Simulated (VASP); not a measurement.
# SnS2 in VASP: a series of runs

Runs on SnS2. Level: revPBE. Tasks: single point.

Everything below comes from runs of VASP 6.6.1. Logs are shortened: lines on timing, memory, paths and dates and some standing lists are left out, and cuts for length are marked.

### 1 The cell of the first run

The cell holds a sheet with vacuum, 3 atoms: a = 3.639 Å, b = 3.639 Å, c = 18.934 Å, α = 90.00°, β = 90.00°, γ = 120.00°.

### 2 Single point, revPBE (last atom moved by 0.04 Å along z)

File INCAR:

```
SYSTEM = SnS2
GGA = RE
LDIPOL = .TRUE.
IDIPOL = 3
DIPOL = 0.5 0.5 0.499
ISMEAR = 0
SIGMA = 0.03
LWAVE = .FALSE.
LCHARG = .FALSE.
ISIF = 0
PREC = Accurate
LASPH = .TRUE.
LREAL = .FALSE.
ALGO = Normal
EDIFF = 1E-6
NELM = 120
GGA_COMPAT = .FALSE.
ENCUT = 340
EFERMI = MIDGAP
```

File KPOINTS:

```
Automatic mesh
0
Gamma
  7 7 1
  0 0 0
```

File POSCAR:

```
SnS2
1.0
    3.6390000000      0.0000000000      0.0000000000
   -1.8195000000     -3.1514664444      0.0000000000
    0.0000000000      0.0000000000    -18.9340000000
S Sn
2 1
Direct
    0.0000000000      0.0000000000      0.4225203300
    0.3333333300      0.6666666700      0.5774796700
    0.6666666700      0.3333333300      0.4978874000
```

Potentials or basis: VASP PAW PBE potentials, release 64 (S, Sn_d).

Launch:

```console
$ cat potpaw_PBE.64/S/POTCAR potpaw_PBE.64/Sn_d/POTCAR > POTCAR
$ mpirun -np 1 vasp_std > vasp.out
```

OUTCAR:

```text
SYSTEM = SnS2
   GGA = RE
   ISMEAR = 0
   ISIF = 0
   PREC = Accurate
   LASPH = .TRUE.
   LREAL = .FALSE.
   EDIFF = 1E-6
   NELM = 120
   ENCUT = 340
   EFERMI = MIDGAP

 Found      8 irreducible k-points:

 Following reciprocal coordinates:
            Coordinates               Weight
  0.000000  0.000000  0.000000      1.000000
  0.142857 -0.000000  0.000000      6.000000
  0.285714  0.000000  0.000000      6.000000
  0.428571  0.000000  0.000000      6.000000
  0.142857  0.142857  0.000000      6.000000
  0.285714  0.142857  0.000000     12.000000
   k-points           NKPTS =      8   k-points in BZ     NKDIM =      8   number of bands    NBANDS=     17
   number of dos      NEDOS =    301   number of ions     NIONS =      3
   total plane-waves  NPLWV =  69120
   dimension x,y,z NGX =    24 NGY =   24 NGZ =  120
   dimension x,y,z NGXF=    48 NGYF=   48 NGZF=  240
   ions per type =               2   1
   NGX,Y,Z   is equivalent  to a cutoff of  10.96, 10.96, 10.54 a.u.
   NGXF,Y,Z  is equivalent  to a cutoff of  21.93, 21.93, 21.07 a.u.
 SYSTEM =  SnS2
   PREC   = accura    normal or accurate (medium, high low for compatibility)
   ISTART =      0    job   : 0-new  1-cont  2-samecut
   ICHARG =      2    charge: 1-file 2-atom 10-const
   ISPIN  =      1    spin polarized calculation?
   LNONCOLLINEAR =      F non collinear calculations
   LSORBIT =      F    spin-orbit coupling
   LASPH  =      T    aspherical Exc in radial PAW
   ENCUT  =  340.0 eV  24.99 Ry    5.00 a.u.   5.47  5.47 28.47*2*pi/ulx,y,z
   NELM   =    120;   NELMIN=  2; NELMDL= -5     # of ELM steps
   EDIFF  = 0.1E-05   stopping-criterion for ELM
   LREAL  =      F    real-space projection
   EDIFFG = 0.1E-04   stopping-criterion for IOM
   NSW    =      0    number of steps for IOM
   IBRION =     -1    ionic relax: 0-MD 1-quasi-New 2-CG
   NFREE  =      0    steps in history (QN), initial steepest desc. (CG)
   ISIF   =      0    stress and relaxation
   ISYM   =      2    0-nonsym 1-usesym 2-fastsym
   POTIM  = 0.5000    time-step for ionic-motion
   TEBEG  =    0.0;   TEEND  =   0.0 temperature during run

   SCALEE = 1.0000    scale energy and forces
   PSTRESS=    0.0 pullay stress
   NELECT =      26.0000    total number of electrons
   NUPDOWN=      -1.0000    fix difference up-down
   EMIN   =  10.00;   EMAX   =-10.00  energy-range for DOS
   EFERMI =   0.00;   METHOD = MIDGAP
   ISMEAR =     0;   SIGMA  =   0.03  broadening in eV -4-tet -1-fermi 0-gaus
   EFERMI_NEDOS =   21; number of points for ismear=-14 and -15
   IALGO  =     38    algorithm
   IMIX   =      4    mixing-type and parameters
     AMIX     =   0.40;   BMIX     =  1.00
     AMIX_MAG =   1.60;   BMIX_MAG =  1.00
  volume/ion in A,a.u.               =      72.38       488.44
  Fermi-wavevector in a.u.,A,eV,Ry     =   0.806901  1.524822  8.858606  0.651089
  Thomas-Fermi vector in A             =   1.915420
   LORBIT       =      0    0 simple, 1 ext, 2 COOP (PROOUT), +10 PAW based schemes
   GGA     = RE    functional components
   LHFCALC =     F    Hartree Fock is set to
   AEXX    =    0.0000 exact exchange contribution
   IVDW    =     0    specifies the selected vdW correction
   LEPSILON=     F    determine dielectric tensor
   LRPA    =     F    only Hartree local field effects (RPA)

   CSHIFT  =0.1000    complex shift for real part using Kramers Kronig

   OMEGAMAX=  -1.0    maximum frequency
 non-spin polarized calculation
 Gauss-broadening in eV      SIGMA  =   0.03
  energy-cutoff  :      340.00
  volume of cell :      217.14
 maximum number of plane-waves:      3165
 NGX is ok and might be reduce to    24

 added-field ion interaction          0.000002 eV  (added to PSCEN)

 number of electron      26.0000021 magnetization

 DIPCOR: dipole corrections for dipol
 direction  3 min pos   240,
 dipolmoment           0.000000      0.000000     -0.014859 electrons x Angstroem
 Tr[quadrupol]       -53.299833

 energy correction for charged system         0.000000 eV

 dipol+quadrupol energy correction           -0.000092 eV

 added-field ion interaction         -0.018465 eV  (added to PSCEN)

 Free energy of the ion-electron system (eV)
  ---------------------------------------------------
  ext. energy  EPLUGINS =         0.00000000
  ---------------------------------------------------
  free energy    TOTEN  =       -12.36061746 eV

  energy without entropy =      -12.36061746  energy(sigma->0) =      -12.36061746

 E-fermi :  -2.2295     XC(G=0):  -3.4969

 val. band max:       -3.1090232959   @ k =   0.1429  -0.0000   0.0000
 cond. band min:      -1.3499816852   @ k =   0.4286   0.0000   0.0000
 fundamental gap:      1.7590416107
 Fermi energy:        -2.2295024905

 k-point     1 :       0.0000    0.0000    0.0000
  band No.  band energies     occupation
      1     -23.9464      2.00000
      2     -23.9464      2.00000
      3     -23.9031      2.00000
      4     -23.8747      2.00000
      5     -23.8747      2.00000
      6     -16.7305      2.00000
[... 9 lines left out ...]
     16       2.4096      0.00000
     17       2.4096      0.00000

 k-point     2 :       0.1429   -0.0000    0.0000
  band No.  band energies     occupation
      1     -23.9594      2.00000
      2     -23.9343      2.00000
      3     -23.8940      2.00000
      4     -23.8823      2.00000
      5     -23.8737      2.00000
      6     -16.5023      2.00000
[... 9 lines left out ...]
     16       2.4361      0.00000
     17       2.8856      0.00000

 k-point     3 :       0.2857    0.0000    0.0000
  band No.  band energies     occupation
      1     -23.9938      2.00000
      2     -23.9158      2.00000
      3     -23.9019      2.00000
      4     -23.8660      2.00000
      5     -23.8624      2.00000
      6     -15.8614      2.00000
[... 9 lines left out ...]
     16       3.1640      0.00000
     17       3.5417      0.00000

 k-point     4 :       0.4286    0.0000    0.0000
  band No.  band energies     occupation
      1     -24.0234      2.00000
      2     -23.9132      2.00000
      3     -23.9115      2.00000
      4     -23.8459      2.00000
      5     -23.8426      2.00000
      6     -15.0489      2.00000
[... 9 lines left out ...]
     16       3.1234      0.00000
     17       3.6232      0.00000

 k-point     5 :       0.1429    0.1429    0.0000
  band No.  band energies     occupation
      1     -23.9770      2.00000
      2     -23.9270      2.00000
      3     -23.8918      2.00000
      4     -23.8826      2.00000
      5     -23.8625      2.00000
      6     -16.0649      2.00000
[... 9 lines left out ...]
     16       2.7148      0.00000
     17       3.1869      0.00000

 k-point     6 :       0.2857    0.1429    0.0000
  band No.  band energies     occupation
      1     -24.0014      2.00000
      2     -23.9245      2.00000
      3     -23.9012      2.00000
      4     -23.8674      2.00000
      5     -23.8438      2.00000
      6     -15.3043      2.00000
[... 9 lines left out ...]
     16       3.0931      0.00000
     17       3.6777      0.00000

 [... further k-points ...]

------------------------ aborting loop because EDIFF is reached ----------------------------------------

 vacuum level on the upper side and lower side of the slab       (xc-potential included)        -0.111        -0.341

 VOLUME and BASIS-vectors are now :
 -----------------------------------------------------------------------------
  energy-cutoff  :      340.00
  volume of cell :      217.14
      direct lattice vectors                 reciprocal lattice vectors
     3.639000000  0.000000000  0.000000000     0.274800769 -0.158656298  0.000000000
    -1.819500000 -3.151466444  0.000000000     0.000000000 -0.317312596  0.000000000
     0.000000000  0.000000000-18.934000000     0.000000000  0.000000000 -0.052815042

 POSITION                                       TOTAL-FORCE (eV/Angst)
 -----------------------------------------------------------------------------------
      0.00000      0.00000     -8.00000         0.000000      0.000000      0.880717
     -0.00000     -2.10098    -10.93400        -0.000000     -0.000000     -0.073459
      1.81950     -1.05049     -9.42700         0.000000      0.000000     -0.807259
 -----------------------------------------------------------------------------------
    total drift:                                0.000002      0.000001     -0.000157

  FREE ENERGIE OF THE ION-ELECTRON SYSTEM (eV)
  ---------------------------------------------------
  free  energy   TOTEN  =       -12.3606174609 eV

  energy  without entropy=      -12.3606174609  energy(sigma->0) =      -12.36061746

 vacuum level on the upper side and lower side of the slab         3.488         3.252
```

Run time: 18 s. Hardware: 1 thread of AMD EPYC 9R45 (Zen 5), shared host; peak memory 0.2 GiB.

What came out:

```yaml
Free_energy: -12.3606 eV
Largest_force: 0.881 eV/Å
Band_gap_on_the_k_mesh: 1.76 eV (least direct gap 2.02 eV)
```

Forces in eV/Å, atoms in the order of the input:
```
S    0.000  0.000  0.881
S    0.000  0.000 -0.073
Sn   0.000  0.000 -0.807
```

Caveat: the cell differs from its parent crystal (last atom moved by 0.04 Å along z); the PAW data sets were made with another functional, which shifts forces and pressure a little; spin-orbit coupling is left out, which moves the levels of the heavy elements.

### 3 Single point, revPBE (last atom moved by 0.04 Å along z)

INCAR, as its differences from that of step 2:

```diff
@@ -17,3 +17,3 @@
 GGA_COMPAT = .FALSE.
-ENCUT = 340
+ENCUT = 590
 EFERMI = MIDGAP
```

File KPOINTS:

```
Automatic mesh
0
Gamma
  14 14 1
  0 0 0
```

POSCAR is that of step 2.

Potentials or basis: VASP PAW PBE potentials, release 64 (S, Sn_d).

Launch:

```console
$ cat potpaw_PBE.64/S/POTCAR potpaw_PBE.64/Sn_d/POTCAR > POTCAR
$ mpirun -np 1 vasp_std > vasp.out
```

It took 1.7 min on 1 thread of AMD EPYC 9R45 (Zen 5), shared host; peak memory 0.38 GiB.

The run converged. Its results:

```
Free energy            : -12.3665 eV
Largest force          : 0.879 eV/Å
Band gap on the k mesh : 1.66 eV (least direct gap 1.94 eV)
```

Forces in eV/Å, atoms in the order of the input:
```
S    0.000  0.000  0.879
S    0.000  0.000 -0.073
Sn   0.000  0.000 -0.806
```

Levels at points of the mesh, in eV from the valence-band top:
```tsv
k point	band 9	band 10	band 11	band 12	band 13	band 14	band 15	band 16	band 17
(0.00, 0.00, 0.00)	-0.91	-0.61	-0.61	-0.05	-0.05	2.62	3.96	5.52	5.52
(0.50, 0.00, 0.00)	-4.42	-2.34	-2.10	-0.56	-0.28	1.66	4.86	6.36	6.46
```

Caveat: the cell differs from its parent crystal (last atom moved by 0.04 Å along z); the PAW data sets were made with another functional, which shifts forces and pressure a little; spin-orbit coupling is left out, which moves the levels of the heavy elements.
